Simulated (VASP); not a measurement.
Here is a VASP 6.6.1 calculation.

Contents of INCAR:

```
SYSTEM = RbZr2
PREC = Accurate ; ENCUT = 500
EDIFF = 1E-6 ; ISMEAR = 0
SIGMA = 0.1 ; LREAL = .False.
LASPH = .True. ; NELM = 120
ALGO = Normal ; ISIF = 2
LWAVE = .False. ; LCHARG = .False.
GGA = PE ; NBANDS = 60
GGA_COMPAT = .False.
```

The input KPOINTS:

```
Automatic mesh
0
Gamma
  6 6 12
  0 0 0
```

The input POSCAR:

```
RbZr2
1.0
   10.0853524599      0.0000000000      0.0000000000
   -5.0426762300      8.7341714364      0.0000000000
    0.0000000000      0.0000000000      2.9069781620
Rb Zr
3 6
Direct
    0.3333333333      0.6666666667      0.0000000000
    0.6666666667      0.3333333333      0.0000000000
    0.0000000000      0.0000000000      0.5000000000
    0.3343502640      0.0000000000      0.0000000000
    0.6656497360      0.6656497360      0.0000000000
    0.0000000000      0.3343502640      0.0000000000
    0.6692938797      0.0000000000      0.5000000000
    0.3307061203      0.3307061203      0.5000000000
    0.0000000000      0.6692938797      0.5000000000
```

Potentials or basis: VASP PAW PBE potentials, release 64 (Rb_sv, Zr_sv).

Run with:

```sh
$ cat potpaw_PBE.64/Rb_sv/POTCAR potpaw_PBE.64/Zr_sv/POTCAR > POTCAR
$ mpirun -np 1 vasp_std > vasp.out
```

(1) Predict the band gap on the k mesh.

(2) Predict the pressure.

Results:

(1) zero (an odd number of electrons rules out a gap without spin polarisation).

(2) 0.1 GPa.

Time and hardware: the PBE single point behind this (9 atoms in its input) needed 26 min (wall time) on one MPI rank of Intel Xeon 8259CL. The host was shared with other jobs.
